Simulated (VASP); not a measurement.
# Al (a cell with a defect) in VASP: further runs

Runs on Al (a cell with a defect). Level: PBE. Tasks: single point.

Program: VASP 6.6.1. These are calculated values, not measurements. Logs are shortened: lines on timing, memory, paths and dates and some standing lists are left out, and cuts for length are marked.

## (1) The cell of the first run

The cell holds a defect, 33 atoms: a = 8.100 Å, b = 8.100 Å, c = 8.100 Å, α = 90.00°, β = 90.00°, γ = 90.00°.

## (2) Single point, PBE

INCAR reads:

```
SYSTEM = Al
  ALGO = Normal
  EDIFF = 1E-6
  ENCUT = 520
  GGA = PE
  ISIF = 2
  ISMEAR = 0
  LASPH = .True.
  LCHARG = .False.
  LREAL = Auto
  LWAVE = .False.
  NBANDS = 72
  NELM = 100
  PREC = Accurate
  SIGMA = 0.05
```

KPOINTS reads:

```
k-points
0
Gamma
  2 2 2
  0 0 0
```

POSCAR reads:

```
Al
1.0
    8.1000000000      0.0000000000      0.0000000000
    0.0000000000      8.1000000000      0.0000000000
    0.0000000000      0.0000000000      8.1000000000
Al
33
Direct
    0.4971978784     -0.0025574027     -0.0025588844
    0.7500321500      0.2503078896      0.0027718386
    0.7500321608      0.0027728793      0.2503089776
    0.0028533562     -0.0026454984     -0.0026469905
    0.2499737179      0.2501575765      0.0153191970
    0.4970568829      0.5031502177     -0.0026981896
    0.7499366564      0.7502142711      0.0153201142
    0.2499737132      0.0153182856      0.2501536963
    0.5025139912      0.2503073771      0.2503084500
    0.7500325105      0.4977337528      0.2503080668
    0.4970522560     -0.0027013352      0.5031531073
    0.7500325271      0.2503069602      0.4977333529
    0.7499366552      0.0153195208      0.7502121882
    0.0029957020      0.5032394206     -0.0027879473
    0.2500691876      0.7503597213      0.0588810048
   -0.0025168546      0.2503076900      0.2503087965
    0.2499734445      0.4852502882      0.2501512765
    0.5150508476      0.7502150625      0.2501522821
    0.0030004209     -0.0027911824      0.5032424020
    0.2499734512      0.2501551359      0.4852502082
    0.4969154690      0.5032928444      0.5032911017
    0.7499369062      0.7502155318      0.4852485835
    0.2500691941      0.0588930723      0.7503626358
    0.5150511607      0.2501561560      0.7502129817
    0.7499368970      0.4852483411      0.7502134645
   -0.0150102994      0.7502146211      0.2501523074
    0.0031384936      0.5033836883      0.5033819328
    0.2500691685      0.7503611789      0.4409542884
   -0.0150106258      0.2501561660      0.7502125495
    0.2500691442      0.4409654430      0.7503640780
    0.5587620827      0.7503597074      0.7503626074
   -0.0591854449      0.7503599269      0.7503628548
    0.2497088993      0.7497916924      0.7497759672
```

Potentials or basis: VASP PAW PBE potentials, release 64 (Al).

Started as:

```console
cat potpaw_PBE.64/Al/POTCAR > POTCAR
mpirun -np 1 vasp_std > vasp.out
```

OUTCAR:

```text
SYSTEM = Al
   EDIFF = 1E-6
   ENCUT = 520
   GGA = PE
   ISIF = 2
   ISMEAR = 0
   LASPH = .True.
   LREAL = Auto
   NELM = 100
   PREC = Accurate

 ion  position               nearest neighbor table
   1  0.497  0.997  0.997-   8 2.87  18 2.87   5 2.87  24 2.87   7 2.87  13 2.87  31 2.87  23 2.87
                            15 2.87   2 2.90   3 2.90   9 2.90
   2  0.750  0.250  0.003-  25 2.79  29 2.79  24 2.79  13 2.79  10 2.83  16 2.84   9 2.84   3 2.84
                             1 2.90   4 2.90   6 2.90  14 2.90
   3  0.750  0.003  0.250-  22 2.79  26 2.79  18 2.79   7 2.79  12 2.83  16 2.84   9 2.84   2 2.84
                             1 2.90   4 2.90  11 2.90  19 2.90
   4  0.003  0.997  0.997-   8 2.87   5 2.87  26 2.87  29 2.87   7 2.87  13 2.87  32 2.87  23 2.87
                            15 2.87   2 2.90   3 2.90  16 2.90
   5  0.250  0.250  0.015-  30 2.64  23 2.65   8 2.69  17 2.69  16 2.79   9 2.79   4 2.87   1 2.87
                            14 2.87   6 2.87  29 3.04  24 3.04
   6  0.497  0.503  0.997-  18 2.87  17 2.87   7 2.87  25 2.87   5 2.87  24 2.87  30 2.87  31 2.87
                            15 2.87   2 2.90   9 2.90  10 2.90
   7  0.750  0.750  0.015-  32 2.65  31 2.65  18 2.69  26 2.69  10 2.79   3 2.79   6 2.87   1 2.87
                            14 2.87   4 2.87  25 3.04  13 3.04
   8  0.250  0.015  0.250-  28 2.64  15 2.65   5 2.69  20 2.69  16 2.79   9 2.79   4 2.87   1 2.87
                            19 2.87  11 2.87  26 3.04  18 3.04
   9  0.503  0.250  0.250-  20 2.79  17 2.79   8 2.79   5 2.79  12 2.83  10 2.83   3 2.84   2 2.84
[... 32 lines left out ...]
                            27 2.87  14 2.87  22 3.04   7 3.04
  26  0.985  0.750  0.250-  28 2.65  15 2.65   7 2.69  22 2.69  10 2.79   3 2.79  14 2.87   4 2.87
                            27 2.87  19 2.87  17 3.04   8 3.04
  27  0.003  0.503  0.503-  25 2.87  22 2.87  29 2.87  26 2.87  20 2.87  17 2.87  28 2.87  30 2.87
                            32 2.87  16 2.90  10 2.90  12 2.90
  28  0.250  0.750  0.441-  33 2.50   8 2.64  18 2.64  26 2.65  17 2.65  11 2.87  19 2.87  21 2.87
                            27 2.87  15 3.09
  29  0.985  0.250  0.750-  30 2.65  23 2.65  13 2.69  25 2.69  12 2.79   2 2.79  19 2.87   4 2.87
                            27 2.87  14 2.87  20 3.04   5 3.04
  30  0.250  0.441  0.750-  33 2.50   5 2.64  24 2.64  29 2.65  20 2.65   6 2.87  14 2.87  21 2.87
                            27 2.87  23 3.09
  31  0.559  0.750  0.750-  33 2.50   7 2.65  13 2.65  25 2.65  22 2.65   1 2.87   6 2.87  11 2.87
                            21 2.87  32 3.09
  32  0.941  0.750  0.750-  33 2.50   7 2.65  13 2.65  25 2.65  22 2.65   4 2.87  14 2.87  19 2.87
                            27 2.87  31 3.09
  33  0.250  0.750  0.750-  28 2.50  30 2.50  32 2.50  31 2.50  23 2.50  15 2.50

  LATTYP: Found a simple cubic cell.
 ALAT       =     8.1000000000

  Lattice vectors:

 A1 = (   8.1000000000,   0.0000000000,   0.0000000000)
 A2 = (   0.0000000000,   8.1000000000,   0.0000000000)
 A3 = (   0.0000000000,   0.0000000000,   8.1000000000)

Analysis of symmetry for initial positions (statically):
=====================================================================
 Subroutine PRICEL returns:
 Original cell was already a primitive cell.

 Routine SETGRP: Setting up the symmetry group for a
 simple cubic supercell.

 Subroutine GETGRP returns: Found  1 space group operations
 (whereof  1 operations were pure point group operations)
 out of a pool of 48 trial point group operations.

The static configuration has the point symmetry C_1 .

Analysis of symmetry for dynamics (positions and initial velocities):
=====================================================================
 Subroutine PRICEL returns:
 Original cell was already a primitive cell.

 Routine SETGRP: Setting up the symmetry group for a
 simple cubic supercell.

 Subroutine GETGRP returns: Found  1 space group operations
 (whereof  1 operations were pure point group operations)
 out of a pool of 48 trial point group operations.

The dynamic configuration has the point symmetry C_1 .

 Subroutine INISYM returns: Found  1 space group operations
 (whereof  1 operations are pure point group operations),
 and found     1 'primitive' translations

----------------------------------------------------------------------------------------

                                     Primitive cell

  volume of cell :     531.4410

  direct lattice vectors                    reciprocal lattice vectors
     8.100000000  0.000000000  0.000000000     0.123456790  0.000000000  0.000000000
     0.000000000  8.100000000  0.000000000     0.000000000  0.123456790  0.000000000
     0.000000000  0.000000000  8.100000000     0.000000000  0.000000000  0.123456790

  length of vectors
     8.100000000  8.100000000  8.100000000     0.123456790  0.123456790  0.123456790

  position of ions in fractional coordinates (direct lattice)
     0.497197878  0.997442597  0.997441116
     0.750032150  0.250307890  0.002771839
     0.750032161  0.002772879  0.250308978
     0.002853356  0.997354502  0.997353010
     0.249973718  0.250157577  0.015319197
     0.497056883  0.503150218  0.997301810
[... 25 lines left out ...]
     0.940814555  0.750359927  0.750362855
     0.249708899  0.749791692  0.749775967

  ion indices of the primitive-cell ions
   primitive index   ion index
                 1           1
                 2           2
                 3           3
                 4           4
                 5           5
                 6           6
[... 25 lines left out ...]
                32          32
                33          33

----------------------------------------------------------------------------------------

 KPOINTS: k-points

Automatic generation of k-mesh.
 Grid dimensions read from file:
 generate k-points for:    2    2    2

 Generating k-lattice:

  Cartesian coordinates                     Fractional coordinates (reciprocal lattice)
     0.061728395  0.000000000  0.000000000     0.500000000  0.000000000  0.000000000
     0.000000000  0.061728395  0.000000000     0.000000000  0.500000000  0.000000000
     0.000000000  0.000000000  0.061728395     0.000000000  0.000000000  0.500000000

  Length of vectors
     0.061728395  0.061728395  0.061728395

  Shift w.r.t. Gamma in fractional coordinates (k-lattice)
     0.000000000  0.000000000  0.000000000

 Subroutine IBZKPT returns following result:
 ===========================================

 Found      8 irreducible k-points:

 Following reciprocal coordinates:
            Coordinates               Weight
  0.000000  0.000000  0.000000      1.000000
  0.500000  0.000000  0.000000      1.000000
  0.000000  0.500000  0.000000      1.000000
  0.000000  0.000000  0.500000      1.000000
  0.500000  0.500000  0.000000      1.000000
  0.000000  0.500000  0.500000      1.000000
  0.500000  0.000000  0.500000      1.000000
  0.500000  0.500000  0.500000      1.000000
   k-points           NKPTS =      8   k-points in BZ     NKDIM =      8   number of bands    NBANDS=     72
   number of dos      NEDOS =    301   number of ions     NIONS =     33
   total plane-waves  NPLWV = 216000
   dimension x,y,z NGX =    60 NGY =   60 NGZ =   60
   dimension x,y,z NGXF=   120 NGYF=  120 NGZF=  120
   ions per type =              33
   NGX,Y,Z   is equivalent  to a cutoff of  12.31, 12.31, 12.31 a.u.
   NGXF,Y,Z  is equivalent  to a cutoff of  24.63, 24.63, 24.63 a.u.
 SYSTEM =  Al
   PREC   = accura    normal or accurate (medium, high low for compatibility)
   ISTART =      0    job   : 0-new  1-cont  2-samecut
   ICHARG =      2    charge: 1-file 2-atom 10-const
   ISPIN  =      1    spin polarized calculation?
   LNONCOLLINEAR =      F non collinear calculations
   LSORBIT =      F    spin-orbit coupling
   LASPH  =      T    aspherical Exc in radial PAW
   ENCUT  =  520.0 eV  38.22 Ry    6.18 a.u.  15.06 15.06 15.06*2*pi/ulx,y,z
   NELM   =    100;   NELMIN=  2; NELMDL= -5     # of ELM steps
   EDIFF  = 0.1E-05   stopping-criterion for ELM
   LREAL  =      T    real-space projection
   EDIFFG = 0.1E-04   stopping-criterion for IOM
   NSW    =      0    number of steps for IOM
   IBRION =     -1    ionic relax: 0-MD 1-quasi-New 2-CG
   NFREE  =      0    steps in history (QN), initial steepest desc. (CG)
   ISIF   =      2    stress and relaxation
   ISYM   =      2    0-nonsym 1-usesym 2-fastsym
   POTIM  = 0.5000    time-step for ionic-motion
   TEBEG  =    0.0;   TEEND  =   0.0 temperature during run
   PSTRESS=    0.0 pullay stress
   NELECT =      99.0000    total number of electrons
   NUPDOWN=      -1.0000    fix difference up-down
   EMIN   =  10.00;   EMAX   =-10.00  energy-range for DOS
   EFERMI =   0.00;   METHOD = LEGACY
   ISMEAR =     0;   SIGMA  =   0.05  broadening in eV -4-tet -1-fermi 0-gaus
   EFERMI_NEDOS =   21; number of points for ismear=-14 and -15
   IALGO  =     38    algorithm
   IMIX   =      4    mixing-type and parameters
     AMIX     =   0.40;   BMIX     =  1.00
     AMIX_MAG =   1.60;   BMIX_MAG =  1.00
  volume/ion in A,a.u.               =      16.10       108.68
  Fermi-wavevector in a.u.,A,eV,Ry     =   0.934978  1.766853 11.894002  0.874184
  Thomas-Fermi vector in A             =   2.061839
   LORBIT       =      0    0 simple, 1 ext, 2 COOP (PROOUT), +10 PAW based schemes
   GGA     = PE    functional components
   LHFCALC =     F    Hartree Fock is set to
   AEXX    =    0.0000 exact exchange contribution
   IVDW    =     0    specifies the selected vdW correction
   LEPSILON=     F    determine dielectric tensor
   LRPA    =     F    only Hartree local field effects (RPA)
 non-spin polarized calculation
 Gauss-broadening in eV      SIGMA  =   0.05
  energy-cutoff  :      520.00
  volume of cell :      531.44
 maximum number of plane-waves:     14400
   NGX = 31   NGY = 31   NGZ = 31

 number of electron      99.0000000 magnetization

 Free energy of the ion-electron system (eV)
  ---------------------------------------------------
  ext. energy  EPLUGINS =         0.00000000
  ---------------------------------------------------
  free energy    TOTEN  =      -121.59436866 eV

  energy without entropy =     -121.58415316  energy(sigma->0) =     -121.58926091

 E-fermi :   7.8713     XC(G=0): -10.2719

 val. band max:        7.8564749865   @ k =   0.5000   0.5000   0.5000
 cond. band min:       7.9612961380   @ k =   0.0000   0.0000   0.5000
 fundamental gap:      0.1048211514
 Fermi energy:         7.8712812449

 k-point     1 :       0.0000    0.0000    0.0000
  band No.  band energies     occupation
      1      -3.0818      2.00000
      2      -1.0981      2.00000
      3      -1.0980      2.00000
      4      -0.7623      2.00000
      5      -0.6941      2.00000
      6      -0.6941      2.00000
[... 501 lines left out ...]
     60      11.1628      0.00000
     61      11.1628      0.00000
 [bands above 61 left out]

------------------------ aborting loop because EDIFF is reached ----------------------------------------

  FORCE on cell =-STRESS in cart. coord.  units (eV):
  Direction    XX          YY          ZZ          XY          YZ          ZX
  --------------------------------------------------------------------------------------
  -------------------------------------------------------------------------------------
  Total       15.5050126     15.5062731     15.5063854      0.0011292      0.0084395      0.0011291
  in kB       46.7441911     46.7479911     46.7483298      0.0034041      0.0254432      0.0034039
  external PRESSURE =      46.7468374 kB  Pullay stress =       0.0000000 kB

 VOLUME and BASIS-vectors are now :
 -----------------------------------------------------------------------------
  energy-cutoff  :      520.00
  volume of cell :      531.44
      direct lattice vectors                 reciprocal lattice vectors
     8.100000000  0.000000000  0.000000000     0.123456790  0.000000000  0.000000000
     0.000000000  8.100000000  0.000000000     0.000000000  0.123456790  0.000000000
     0.000000000  0.000000000  8.100000000     0.000000000  0.000000000  0.123456790

 POSITION                                       TOTAL-FORCE (eV/Angst)
 -----------------------------------------------------------------------------------
      4.02730      8.07929      8.07927        -0.006661     -0.007839     -0.007842
      6.07526      2.02749      0.02245        -0.000263     -0.000563     -0.010068
      6.07526      0.02246      2.02750        -0.000263     -0.010079     -0.000588
      0.02311      8.07857      8.07856         0.006058     -0.007618     -0.007621
      2.02479      2.02628      0.12409         0.000099     -0.000126     -0.007355
      4.02616      4.07552      8.07814        -0.005182      0.005088     -0.005815
[... 25 lines left out ...]
      7.62060      6.07792      6.07794         0.000876      0.000760      0.000718
      2.02264      6.07331      6.07319        -0.002048      0.000226      0.000400
 -----------------------------------------------------------------------------------
    total drift:                               -0.000506     -0.001832     -0.001447

  FREE ENERGIE OF THE ION-ELECTRON SYSTEM (eV)
  ---------------------------------------------------
  free  energy   TOTEN  =      -121.5943686551 eV

  energy  without entropy=     -121.5841531611  energy(sigma->0) =     -121.58926091
```

Wall time 11 min (1 thread of AMD EPYC, shared host); peak memory 0.52 GiB.

What came out:

* Free energy: -121.5944 eV
* Pressure: 4.7 GPa
* Largest force: 0.013 eV/Å
* Band gap on the k mesh: zero (an odd number of electrons rules out a gap without spin polarisation)

Forces in eV/Å, atoms in the order of the input:
```
Al  -0.007 -0.008 -0.008
Al   0.000 -0.001 -0.010
Al   0.000 -0.010 -0.001
Al   0.006 -0.008 -0.008
Al   0.000  0.000 -0.007
Al  -0.005  0.005 -0.006
Al   0.000  0.001 -0.007
Al   0.000 -0.007  0.000
Al  -0.011  0.000  0.000
Al   0.000  0.011 -0.001
Al  -0.005 -0.006  0.005
Al   0.000 -0.001  0.011
Al   0.000 -0.007  0.001
Al   0.006  0.006 -0.004
Al   0.000  0.003  0.001
Al   0.011  0.000  0.000
Al   0.000  0.007  0.001
Al  -0.007  0.000 -0.001
Al   0.006 -0.004  0.006
Al   0.000  0.000  0.007
Al  -0.004  0.004  0.004
Al   0.000  0.000  0.006
Al   0.000  0.001  0.003
Al  -0.007 -0.001  0.000
Al   0.000  0.006  0.000
Al   0.008  0.000 -0.001
Al   0.003  0.005  0.005
Al   0.000  0.002 -0.001
Al   0.008 -0.001  0.000
Al   0.000 -0.001  0.002
Al   0.002  0.001  0.001
Al   0.001  0.001  0.001
Al  -0.002  0.000  0.000
```

Levels at points of the mesh, in eV from the Fermi level:
| k point | band 46 | band 47 | band 48 | band 49 | band 50 | band 51 | band 52 | band 53 |
| --- | --- | --- | --- | --- | --- | --- | --- | --- |
| (0.00, 0.00, 0.00) | -0.10 | -0.10 | 0.35 | 0.60 | 0.60 | 0.60 | 0.90 | 0.90 |
| (0.50, 0.00, 0.00) | -0.32 | -0.28 | -0.26 | -0.26 | -0.16 | 0.09 | 0.32 | 0.70 |
| (0.00, 0.50, 0.00) | -0.32 | -0.28 | -0.26 | -0.26 | -0.16 | 0.09 | 0.32 | 0.70 |
| (0.00, 0.00, 0.50) | -0.32 | -0.28 | -0.26 | -0.26 | -0.16 | 0.09 | 0.32 | 0.70 |
| (0.50, 0.50, 0.00) | -0.39 | -0.39 | -0.27 | 0.61 | 0.61 | 0.86 | 0.99 | 1.08 |
| (0.00, 0.50, 0.50) | -0.39 | -0.39 | -0.27 | 0.61 | 0.61 | 0.86 | 0.99 | 1.08 |
| (0.50, 0.00, 0.50) | -0.39 | -0.39 | -0.27 | 0.61 | 0.61 | 0.86 | 0.99 | 1.08 |
| (0.50, 0.50, 0.50) | -0.67 | -0.60 | -0.60 | -0.60 | -0.46 | -0.46 | -0.46 | -0.37 |

Caveat: the k points lie up to 0.39 Å⁻¹ apart, too coarse for converged energies and pressures of a metal.

[end of part 1 of 2]

The gap in the log of VASP goes by the Fermi energy; the results here count the filled bands.